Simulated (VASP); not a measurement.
Runs of VASP 6.6.1 on Si. The structure is that of space group Im-3m (No. 229), or close to it. The cells are those of the table. This isn't the form of Si at room conditions, which is diamond.

```tsv
cell	gap on the mesh (eV)	pressure (GPa)
a = 5.700 Å, angles 109.5°, 6 atoms	(b)	5.3
a = 6.001 Å, angles 109.5°, 6 atoms	0.45	-4.8
a = 5.778 Å, angles 109.5°, 6 atoms	0.33	1.9
a = 5.928 Å, angles 109.5°, 6 atoms	0.42	(a)
a = 5.854 Å, angles 109.5°, 6 atoms	0.38	-0.8
```

Alike in all rows: task single point; level PBE; potentials or basis VASP PAW PBE potentials, release 64 (Si); no spin polarisation; k mesh 5 × 5 × 5; cutoff (eV) 500; smearing methfessel-paxton 0.1 eV.

Question: Fill in the values left out.

Answer: (a) -3.0; (b) 0.27.

Caveats: an odd mesh through Γ misses points on the zone boundary, where band edges can lie; the cell stands under tension (at least some runs); the cell stands under pressure (at least some runs).

Time and hardware: 5 timed runs behind this (PBE single point; inputs of 6 atoms) needed 15 to 21 s of wall time each (median 21 s), on one MPI rank of AMD EPYC 9R45 (Zen 5). Launch command: `mpirun -np 1 vasp_std > vasp.out`. The hosts were shared with other jobs.
